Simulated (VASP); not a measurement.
Set up this calculation in VASP 6.6.1, as the native input.

* Task: single point
* Functional: r2SCAN
* Potentials or basis: VASP PAW PBE potentials, release 64 (Ca_sv, O_h)
* Cutoff: 1480 eV
* k mesh: 8 × 8 × 8
* Occupations: gaussian, width 0.01 eV
* Spin: no spin polarisation
* Dipole correction: no
* Further INCAR settings: ALGO = Normal; EDIFF = 1e-06; NBANDS = 15

The system is CaO.

```
Ca O
1.0
     2.91743    0.01423    0.01423
     0.01423    2.91743    0.01423
     0.01423    0.01423    2.91743
Ca O
1 1
Direct
  0.00000 0.00000 0.00000
  0.50000 0.50000 0.50000
```

This cell differs from its parent crystal: strain along [111] +1.5%.

These files were run (other wordings do the same):

POSCAR

```
CaO
1.0
    2.9174346887      0.0142257239      0.0142257239
    0.0142257239      2.9174346887      0.0142257239
    0.0142257239      0.0142257239      2.9174346887
Ca O
1 1
Direct
    0.0000000000      0.0000000000      0.0000000000
    0.5000000000      0.5000000000      0.5000000000
```

INCAR.step1

```
PREC = Accurate
ENCUT = 1480
ISMEAR = 0
SIGMA = 0.01
LREAL = F
LASPH = T
NELM = 120
NBANDS = 15
GGA = PE
ALGO = Normal
EDIFF = 1E-5
LWAVE = T
LCHARG = F
GGA_COMPAT = F
```

INCAR.step2

```
PREC = Accurate
ENCUT = 1480
EDIFF = 1E-6
ISMEAR = 0
SIGMA = 0.01
LREAL = F
LASPH = T
NELM = 120
ALGO = Normal
ISIF = 2
LWAVE = F
LCHARG = F
METAGGA = R2SCAN
LMIXTAU = T
NBANDS = 15
ISTART = 1
GGA_COMPAT = F
```

KPOINTS

```
regular mesh
0
Gamma
  8 8 8
```

Potentials or basis: VASP PAW PBE potentials, release 64 (Ca_sv, O_h).

The run is started by

```sh
$ cat potpaw_PBE.64/Ca_sv/POTCAR potpaw_PBE.64/O_h/POTCAR > POTCAR
$ cp INCAR.step1 INCAR
$ mpirun -np 1 vasp_std > vasp.out
$ cp INCAR.step2 INCAR
$ mpirun -np 1 vasp_std > vasp.out
```

Results of the run:

```yaml
Pressure: -0.7 GPa
Band_gap_on_the_k_mesh: 3.29 eV (least direct gap 3.58 eV)
```

Caveat: the cell differs from its parent crystal (strain along [111] +1.5%); the structure was generated, so it needn't be the stable form of CaO; the PAW data sets were made with another functional, which shifts forces and pressure a little.

Run time: 4.1 min on 1 thread of AMD EPYC 9R45 96-Core Processor (Zen 5) (shared host), peak memory 0.32 GiB.
